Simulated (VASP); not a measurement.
# CsCl: electric field gradients with PBE

Crystal: CsCl.

```
Cs Cl
1.0
     0.00000    3.51000    3.51000
     3.51000    0.00000    3.51000
     3.51000    3.51000    0.00000
Cs Cl
1 1
Direct
  0.00000 0.00000 0.00000
  0.50000 0.50000 0.50000
```

| Item | Value |
| --- | --- |
| Program | VASP 6.6.1 |
| Task | electric field gradients |
| Functional | PBE |
| Potentials or basis | VASP PAW PBE potentials, release 64 (Cs_sv, Cl) |
| Cutoff | 400 eV |
| k mesh | 6 × 6 × 6 |
| Occupations | fermi-dirac, width 0.02 eV |
| Spin | no spin polarisation |
| Dipole correction | no |
| Further INCAR settings | ALGO = Normal; EDIFF = 1e-08; NBANDS = 15 |

* Pressure: 0.3 GPa
* Band gap on the k mesh: 4.90 eV, indirect (least direct gap 4.91 eV)

Levels at points of the mesh, in eV from the valence-band top:
```
           k point  band 5  band 6  band 7  band 8  band 9  band 10  band 11  band 12
(0.00, 0.00, 0.00)   -5.68   -0.02   -0.02   -0.02    4.90     7.02     7.02     7.02
(0.50, 0.00, 0.00)   -5.69   -0.63   -0.36   -0.36    6.93     7.78     8.69     8.69
(0.50, 0.50, 0.00)   -5.84   -0.02    0.00    0.00    5.51     7.32     8.92     9.16
```

It took 25 s on 1 thread of Intel Xeon 8259CL, with other jobs on the host, peak memory 0.18 GiB.

Caveat: without QUAD_EFG the Cq values of the log hold for a quadrupole moment of 1 mb, not for the nuclei; spin-orbit coupling is left out, which moves the levels of the heavy elements. A k mesh can miss the band edges.
